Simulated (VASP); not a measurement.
# Ca (Pm-3m) in VASP: single point with r2SCAN

Aim: the single point of Ca with r2SCAN.

Program: VASP 6.6.1. These are calculated values, not measurements. Logs are shortened: lines on timing, memory, paths and dates and some standing lists are left out, and cuts for length are marked.

## 1. The cell of the first run

It takes space group Pm-3m (No. 221, cubic). The conventional cell has a = 3.504 Å, b = 3.504 Å, c = 3.504 Å, α = 90.00°, β = 90.00°, γ = 90.00°. Within 4.6 Å of Ca (site symmetry m-3m) lie 6 Ca at 3.50 Å.

This isn't the form of Ca at room conditions, which is fcc.

## 2. Single point, r2SCAN

The input, POSCAR:

```
Ca
1.0
    3.5038383197      0.0000000000      0.0000000000
    0.0000000000      3.5038383197      0.0000000000
    0.0000000000      0.0000000000      3.5038383197
Ca
1
Direct
    0.0000000000      0.0000000000      0.0000000000
```

The input, INCAR.step1:

```
PREC = Accurate ; ENCUT = 550
ISMEAR = -1 ; SIGMA = 0.05
LREAL = False ; LASPH = True
NELM = 120 ; NBANDS = 11
GGA = PE ; ALGO = Normal
EDIFF = 1E-5 ; LWAVE = True
LCHARG = False ; GGA_COMPAT = False
```

The input, INCAR.step2:

```
PREC = Accurate ; ENCUT = 550
EDIFF = 1E-6 ; ISMEAR = -1
SIGMA = 0.05 ; LREAL = False
LASPH = True ; NELM = 120
ALGO = Normal ; ISIF = 2
LWAVE = False ; LCHARG = False
METAGGA = R2SCAN ; LMIXTAU = True
NBANDS = 11 ; ISTART = 1
GGA_COMPAT = False
```

The input, KPOINTS:

```
Automatic mesh
0
Gamma
  7 7 7
```

Potentials or basis: VASP PAW PBE potentials, release 64 (Ca_sv).

Command:

```
> cat potpaw_PBE.64/Ca_sv/POTCAR > POTCAR
> cp INCAR.step1 INCAR
> mpirun -np 1 vasp_std > vasp.out
> cp INCAR.step2 INCAR
> mpirun -np 1 vasp_std > vasp.out
```

OUTCAR:

```text
PREC = Accurate
   ENCUT = 550
   EDIFF = 1E-6
   ISMEAR = -1
   LREAL = False
   LASPH = True
   NELM = 120
   ISIF = 2
   METAGGA = R2SCAN
   ISTART = 1

 ion  position               nearest neighbor table
   1  0.000  0.000  0.000-

  LATTYP: Found a simple cubic cell.
 ALAT       =     3.5038383197

  Lattice vectors:

 A1 = (   3.5038383197,   0.0000000000,   0.0000000000)
 A2 = (   0.0000000000,   3.5038383197,   0.0000000000)
 A3 = (   0.0000000000,   0.0000000000,   3.5038383197)

Analysis of symmetry for initial positions (statically):
=====================================================================
 Subroutine PRICEL returns:
 Original cell was already a primitive cell.

 Routine SETGRP: Setting up the symmetry group for a
 simple cubic supercell.

 Subroutine GETGRP returns: Found 48 space group operations
 (whereof 48 operations were pure point group operations)
 out of a pool of 48 trial point group operations.

The static configuration has the point symmetry O_h .

Analysis of symmetry for dynamics (positions and initial velocities):
=====================================================================
 Subroutine PRICEL returns:
 Original cell was already a primitive cell.

 Routine SETGRP: Setting up the symmetry group for a
 simple cubic supercell.

 Subroutine GETGRP returns: Found 48 space group operations
 (whereof 48 operations were pure point group operations)
 out of a pool of 48 trial point group operations.

The dynamic configuration has the point symmetry O_h .

 Subroutine INISYM returns: Found 48 space group operations
 (whereof 48 operations are pure point group operations),
 and found     1 'primitive' translations

----------------------------------------------------------------------------------------

                                     Primitive cell

  volume of cell :      43.0162

  direct lattice vectors                    reciprocal lattice vectors
     3.503838320  0.000000000  0.000000000     0.285401297  0.000000000  0.000000000
     0.000000000  3.503838320  0.000000000     0.000000000  0.285401297  0.000000000
     0.000000000  0.000000000  3.503838320     0.000000000  0.000000000  0.285401297

  length of vectors
     3.503838320  3.503838320  3.503838320     0.285401297  0.285401297  0.285401297

  position of ions in fractional coordinates (direct lattice)
     0.000000000  0.000000000  0.000000000

  ion indices of the primitive-cell ions
   primitive index   ion index
                 1           1

----------------------------------------------------------------------------------------

 KPOINTS: Automatic mesh

Automatic generation of k-mesh.
 Grid dimensions read from file:
 generate k-points for:    7    7    7

 Generating k-lattice:

  Cartesian coordinates                     Fractional coordinates (reciprocal lattice)
     0.040771614  0.000000000  0.000000000     0.142857143  0.000000000  0.000000000
     0.000000000  0.040771614  0.000000000     0.000000000  0.142857143  0.000000000
     0.000000000  0.000000000  0.040771614     0.000000000  0.000000000  0.142857143

  Length of vectors
     0.040771614  0.040771614  0.040771614

  Shift w.r.t. Gamma in fractional coordinates (k-lattice)
     0.000000000  0.000000000  0.000000000

 Subroutine IBZKPT returns following result:
 ===========================================

 Found     20 irreducible k-points:

 Following reciprocal coordinates:
            Coordinates               Weight
  0.000000  0.000000  0.000000      1.000000
  0.142857  0.000000  0.000000      6.000000
  0.285714  0.000000  0.000000      6.000000
  0.428571  0.000000  0.000000      6.000000
  0.142857  0.142857  0.000000     12.000000
  0.285714  0.142857  0.000000     24.000000
[... 12 lines left out ...]
  0.428571  0.428571  0.285714     24.000000
  0.428571  0.428571  0.428571      8.000000
   k-points           NKPTS =     20   k-points in BZ     NKDIM =     20   number of bands    NBANDS=     11
   number of dos      NEDOS =    301   number of ions     NIONS =      1
   total plane-waves  NPLWV =  21952
   dimension x,y,z NGX =    28 NGY =   28 NGZ =   28
   dimension x,y,z NGXF=    56 NGYF=   56 NGZF=   56
   ions per type =               1
   NGX,Y,Z   is equivalent  to a cutoff of  13.29, 13.29, 13.29 a.u.
   NGXF,Y,Z  is equivalent  to a cutoff of  26.57, 26.57, 26.57 a.u.
 SYSTEM =  unknown system
   PREC   = accura    normal or accurate (medium, high low for compatibility)
   ISTART =      1    job   : 0-new  1-cont  2-samecut
   ICHARG =      0    charge: 1-file 2-atom 10-const
   ISPIN  =      1    spin polarized calculation?
   LNONCOLLINEAR =      F non collinear calculations
   LSORBIT =      F    spin-orbit coupling
   LASPH  =      T    aspherical Exc in radial PAW
   ENCUT  =  550.0 eV  40.42 Ry    6.36 a.u.   6.70  6.70  6.70*2*pi/ulx,y,z
   NELM   =    120;   NELMIN=  2; NELMDL=  0     # of ELM steps
   EDIFF  = 0.1E-05   stopping-criterion for ELM
   LREAL  =      F    real-space projection
   EDIFFG = 0.1E-04   stopping-criterion for IOM
   NSW    =      0    number of steps for IOM
   IBRION =     -1    ionic relax: 0-MD 1-quasi-New 2-CG
   NFREE  =      0    steps in history (QN), initial steepest desc. (CG)
   ISIF   =      2    stress and relaxation
   ISYM   =      2    0-nonsym 1-usesym 2-fastsym
   POTIM  = 0.5000    time-step for ionic-motion
   TEBEG  =    0.0;   TEEND  =   0.0 temperature during run
   PSTRESS=    0.0 pullay stress
   NELECT =      10.0000    total number of electrons
   NUPDOWN=      -1.0000    fix difference up-down
   EMIN   =  10.00;   EMAX   =-10.00  energy-range for DOS
   EFERMI =   0.00;   METHOD = LEGACY
   ISMEAR =    -1;   SIGMA  =   0.05  broadening in eV -4-tet -1-fermi 0-gaus
   EFERMI_NEDOS =   21; number of points for ismear=-14 and -15
   IALGO  =     38    algorithm
   IMIX   =      4    mixing-type and parameters
     AMIX     =   0.40;   BMIX     =  1.00
     AMIX_MAG =   1.60;   BMIX_MAG =  1.00
  volume/ion in A,a.u.               =      43.02       290.29
  Fermi-wavevector in a.u.,A,eV,Ry     =   1.006617  1.902230 13.786471  1.013277
  Thomas-Fermi vector in A             =   2.139370
   LORBIT       =      0    0 simple, 1 ext, 2 COOP (PROOUT), +10 PAW based schemes
   METAGGA = R2SCAN    functional components
   LHFCALC =     F    Hartree Fock is set to
   AEXX    =    0.0000 exact exchange contribution
   IVDW    =     0    specifies the selected vdW correction
   LEPSILON=     F    determine dielectric tensor
   LRPA    =     F    only Hartree local field effects (RPA)
 non-spin polarized calculation
  energy-cutoff  :      550.00
  volume of cell :       43.02
 maximum number of plane-waves:      1274
 NGX is ok and might be reduce to    28

 number of electron       9.9999997 magnetization

 Free energy of the ion-electron system (eV)
  ---------------------------------------------------
  ext. energy  EPLUGINS =         0.00000000
  ---------------------------------------------------
  free energy    TOTEN  =        -6.62212713 eV

  energy without entropy =       -6.61217755  energy(sigma->0) =       -6.61715234

 E-fermi :   1.9302     XC(G=0):  -8.1093

 val. band max:        1.8696426987   @ k =   0.4286   0.1429   0.0000
 cond. band min:       1.9907731592   @ k =   0.4286   0.4286   0.2857
 fundamental gap:      0.1211304605
 Fermi energy:         1.9302122649

 k-point     1 :       0.0000    0.0000    0.0000
  band No.  band energies     occupation
      1     -42.1689      2.00000
      2     -22.1748      2.00000
      3     -22.1748      2.00000
      4     -22.1748      2.00000
      5      -2.2274      2.00000
      6       2.9479      0.00000
      7       2.9479      0.00000
      8       6.3440      0.00000
      9       6.3440      0.00000
     10       6.3440      0.00000
     11      11.0222      0.00000

 k-point     2 :       0.1429    0.0000    0.0000
  band No.  band energies     occupation
      1     -42.1654      2.00000
      2     -22.2164      2.00000
      3     -22.1712      2.00000
      4     -22.1712      2.00000
      5      -1.9243      2.00000
      6       3.0016      0.00000
      7       3.0428      0.00000
      8       6.0308      0.00000
      9       6.0308      0.00000
     10       6.3654      0.00000
     11       9.4753      0.00000

 k-point     3 :       0.2857    0.0000    0.0000
  band No.  band energies     occupation
      1     -42.1574      2.00000
      2     -22.3085      2.00000
      3     -22.1631      2.00000
      4     -22.1631      2.00000
      5      -1.0651      2.00000
      6       2.7848      0.00000
      7       3.2720      0.00000
      8       5.4682      0.00000
      9       5.4682      0.00000
     10       6.4142      0.00000
     11       7.8951      0.00000

 k-point     4 :       0.4286    0.0000    0.0000
  band No.  band energies     occupation
      1     -42.1511      2.00000
      2     -22.3811      2.00000
      3     -22.1566      2.00000
      4     -22.1566      2.00000
      5       0.2043      2.00000
      6       1.7299      1.96425
      7       3.4751      0.00000
      8       5.1003      0.00000
      9       5.1003      0.00000
     10       6.4540      0.00000
     11       7.5288      0.00000
[... 183 lines left out ...]
 k-point    18 :       0.4286    0.2857    0.2857
  band No.  band energies     occupation
      1     -42.1291      2.00000
      2     -22.3464      2.00000
      3     -22.2718      2.00000
      4     -22.2669      2.00000
      5       1.5997      1.99731
      6       2.9918      0.00000
      7       3.4421      0.00000
      8       4.8066      0.00000
      9       5.0868      0.00000
     10       6.0549      0.00000
     11       8.0881      0.00000

 k-point    19 :       0.4286    0.4286    0.2857
  band No.  band energies     occupation
      1     -42.1230      2.00000
      2     -22.3375      2.00000
      3     -22.3364      2.00000
      4     -22.2612      2.00000
      5       1.9908      0.45897
      6       3.0769      0.00000
      7       3.1582      0.00000
      8       4.8080      0.00000
      9       6.1813      0.00000
     10       6.3986      0.00000
     11       7.9567      0.00000

 k-point    20 :       0.4286    0.4286    0.4286
  band No.  band energies     occupation
      1     -42.1170      2.00000
      2     -22.3288      2.00000
      3     -22.3273      2.00000
      4     -22.3273      2.00000
      5       2.4262      0.00010
      6       2.7908      0.00000
      7       2.7908      0.00000
      8       6.3546      0.00000
      9       6.3546      0.00000
     10       6.9654      0.00000
     11       8.2084      0.00000

------------------------ aborting loop because EDIFF is reached ----------------------------------------

  FORCE on cell =-STRESS in cart. coord.  units (eV):
  Direction    XX          YY          ZZ          XY          YZ          ZX
  --------------------------------------------------------------------------------------
  -------------------------------------------------------------------------------------
  Total        0.0155177      0.0155177      0.0155177      0.0000000     -0.0000000      0.0000000
  in kB        0.5779717      0.5779717      0.5779717      0.0000000     -0.0000000      0.0000000
  external PRESSURE =       0.5779717 kB  Pullay stress =       0.0000000 kB

 VOLUME and BASIS-vectors are now :
 -----------------------------------------------------------------------------
  energy-cutoff  :      550.00
  volume of cell :       43.02
      direct lattice vectors                 reciprocal lattice vectors
     3.503838320  0.000000000  0.000000000     0.285401297  0.000000000  0.000000000
     0.000000000  3.503838320  0.000000000     0.000000000  0.285401297  0.000000000
     0.000000000  0.000000000  3.503838320     0.000000000  0.000000000  0.285401297

 POSITION                                       TOTAL-FORCE (eV/Angst)
 -----------------------------------------------------------------------------------
      0.00000      0.00000      0.00000         0.000000      0.000000      0.000000
 -----------------------------------------------------------------------------------
    total drift:                               -0.000000     -0.000000     -0.000000

  FREE ENERGIE OF THE ION-ELECTRON SYSTEM (eV)
  ---------------------------------------------------
  free  energy   TOTEN  =        -6.6221271286 eV

  energy  without entropy=       -6.6121775471  energy(sigma->0) =       -6.61715234
```

Wall time 56 s (1 thread of Intel Xeon (Emerald Rapids), shared host); peak memory 0.16 GiB.

What came out:

* Free energy: -6.6221 eV
* Pressure: 0.1 GPa
* Band gap on the k mesh: zero (bands 5 and 6 overlap by 0.70 eV)

Levels at points of the mesh, in eV from the Fermi level:
| k point | band 2 | band 3 | band 4 | band 5 | band 6 | band 7 | band 8 | band 9 |
| --- | --- | --- | --- | --- | --- | --- | --- | --- |
| (0.00, 0.00, 0.00) | -24.11 | -24.11 | -24.11 | -4.16 | 1.02 | 1.02 | 4.41 | 4.41 |

Caveat: the PAW data sets were made with another functional, which shifts forces and pressure a little.

The gap in the log of VASP goes by the Fermi energy; the results here count the filled bands.